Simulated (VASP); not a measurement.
SiSO, 3 atoms in the cell. The cell holds a slab with vacuum, 3 atoms: a = 2.934 Å, b = 2.934 Å, c = 28.749 Å, α = 90.00°, β = 90.00°, γ = 120.00°. 

- Program: VASP 6.6.1
- Task: single point
- Functional: LDA
- Potentials or basis: VASP PAW LDA potentials, release 64 (Si, O_h, S)
- Cutoff: 1000 eV
- k mesh: 12 × 12 × 1
- Occupations: fermi-dirac, width 0.02 eV
- Spin: no spin polarisation
- Dipole correction: yes
- Further INCAR settings: ALGO = Normal; EDIFF = 1e-06; NBANDS = 15; NELMDL = -8

Potentials or basis: VASP PAW LDA potentials, release 64 (Si, O_h, S).

Launch:

```sh
$ cat potpaw_LDA.64/Si/POTCAR potpaw_LDA.64/O_h/POTCAR potpaw_LDA.64/S/POTCAR > POTCAR
$ mpirun -np 1 vasp_std > vasp.out
```

Hardware: 1 thread of Intel(R) Xeon(R) Platinum 8488C (Sapphire Rapids) (shared host).

Estimate the wall time of this run.

Run time: 4 min on 1 thread of Intel(R) Xeon(R) Platinum 8488C (Sapphire Rapids) (shared host), peak memory 0.54 GiB. Counts: scf iterations 26, k points 19.
